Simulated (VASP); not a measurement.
## Ag3Os: single point with PBE

Crystal: Ag3Os.

```
Ag Os
1.0
    -2.70000    2.70000    2.70000
     2.70000   -2.70000    2.70000
     2.70000    2.70000   -2.70000
Ag Os
3 1
Direct
  0.00000 0.50000 0.50000
  0.50000 0.00000 0.50000
  0.50000 0.50000 0.00000
  0.00000 0.00000 0.00000
```

The cell was generated, and may not be a known phase.

```json
{
 "Program": "VASP 6.6.1",
 "Task": "single point",
 "Functional": "PBE",
 "Potentials or basis": "VASP PAW PBE potentials, release 64 (Ag, Os)",
 "Cutoff": "600 eV",
 "k mesh": "5 × 5 × 5",
 "Occupations": "gaussian, width 0.2 eV",
 "Spin": "no spin polarisation",
 "Dipole correction": "no",
 "Further INCAR settings": "ALGO = Normal; EDIFF = 1e-06; NBANDS = 28"
}
```

| Quantity | Value |
| --- | --- |
| Pressure | -0.2 GPa |
| Band gap on the k mesh | zero (an odd number of electrons rules out a gap without spin polarisation) |

Levels at points of the mesh, in eV from the Fermi level:
```
           k point  band 16  band 17  band 18  band 19  band 20  band 21  band 22  band 23  band 24  band 25
(0.00, 0.00, 0.00)    -1.72     0.16     0.16     0.16     0.75     0.75     4.16     4.16     4.16     4.50
```

It took 30 s on 1 thread of Intel Xeon 8481C (shared host), peak memory 0.24 GiB.

Caveat: spin-orbit coupling is left out, which moves the levels of the heavy elements.
